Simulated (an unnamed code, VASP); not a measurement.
# TaN in VASP and in the unnamed code

```
Ta N
1.0
     0.00000    2.28540    2.05354
     2.28540    0.00000    2.05354
     2.28540    2.28540    0.00000
Ta N
1 1
Direct
  0.49683 0.50317 0.50317
  0.04092 0.95908 0.95908
```

Change from the starting cell: mode 4 frozen in at -0.181 Å, strain +e along z and -e/2 along x and y -0.0700.

Alike in both runs: task single point; functional PBE; k mesh 18 × 18 × 18; occupations gaussian, width 0.15 eV; no spin polarisation.

```csv
,VASP,unnamed code
version,VASP 6.6.1,unnamed code
potentials or method,"VASP PAW PBE potentials, release 64 (Ta_sv_GW, N)","scalar-relativistic, plane waves, PAW"
plane-wave cutoff (eV),700,520
valence electrons in the cell,18,18
```

VASP gave:

```
gap on the k mesh at the Fermi level (eV)                     : none
pressure (GPa)                                                : 15.5
traceless stress, the component that is largest in VASP (GPa) : 39.36
rms of the force components (eV/Å)                            : 0.497
```

**Question.** Which values does the unnamed code return?

**Answer.** gap on the k mesh at the Fermi level (eV): none; pressure (GPa): 15.3; traceless stress, the component that is largest in VASP (GPa): 39.15; rms of the force components (eV/Å): 0.494.

Atom by atom the forces differ by 0.003 eV/Å (rms over components). A gap of «none» marks a metal or a gap that the smearing closes. The functional is the same, so the differences come from potentials, cutoffs and numerics.

Neither program's run includes spin-orbit coupling.

Time and hardware:

- unnamed code: 25 s of wall time on 1 thread of an Intel Xeon Platinum 8259CL (Skylake/Cascade Lake), started by `dft run input.yaml --threads 1 --pin off --max-ram 2048MiB --backend cpu --events-out ev --progress --plain --runs-dir out`.

Each run was timed once on a shared host, so it is rough. A run may also have computed things that aren't shown. The unnamed code was a development build.
